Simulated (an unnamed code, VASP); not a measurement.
**Two plane-wave programs on BeZn3Te4**

```
CELL_PARAMETERS angstrom
4.26973 0.00000 0.00000
0.00000 4.26973 0.00000
0.00000 0.00000 12.16196
ATOMIC_POSITIONS crystal
Be 0.50000 0.50000 0.50000
Zn 0.00000 0.00000 0.74016
Zn 0.00000 0.00000 0.25984
Zn 0.50000 0.50000 0.00000
Te 0.50000 0.00000 0.60914
Te 0.00000 0.50000 0.39086
Te 0.50000 0.00000 0.12999
Te 0.00000 0.50000 0.87001
```

Alike in both runs: functional PBE; k mesh 6 × 6 × 4; occupations gaussian, width 0.02 eV; no spin polarisation.

The unnamed code relaxed the structure, and its values are those at the end. VASP's run is a single point on that final structure, the one shown.

```csv
,VASP,unnamed code
version,VASP 6.6.1,unnamed code
potentials or method,"VASP PAW PBE potentials, release 64 (Be, Zn, Te)","scalar-relativistic, plane waves, PAW"
plane-wave cutoff (eV),520,420
valence electrons in the cell,62,102
```

|  | VASP | unnamed code | unnamed code less VASP |
| --- | --- | --- | --- |
| gap on the k mesh at the Fermi level (eV) | 1.51 | 1.51 | 0.000 |
| least direct gap on the mesh (eV) | 1.51 | 1.51 | 0.000 |
| pressure (GPa) | 0.1 | 0.0 | -0.09 |

The functional is the same, so the differences come from potentials, cutoffs and numerics. VASP's potentials hold 62 valence electrons a cell and the unnamed code's 102, so a difference there can come from the potentials and not from the codes.

Neither program's run includes spin-orbit coupling.

Run times:

|  | unnamed code | VASP |
| --- | --- | --- |
| wall time | 188 s | not given |
| run on | 1 thread | 1 core |
| processor | Arm Neoverse V2 | Intel Xeon Platinum 8259CL (Skylake/Cascade Lake) |
| launch command | `dft run input.yaml --threads 1 --pin off --max-ram 2560MiB --backend cpu --events-out ev --progress --plain --runs-dir out` | `mpirun -np 1 vasp_std > vasp.out` |

Each run was timed once on a shared host, so it is rough. The unnamed code's time covers its whole relaxation, of 5 steps. The unnamed code was a development build. These times show the scale of the cost.
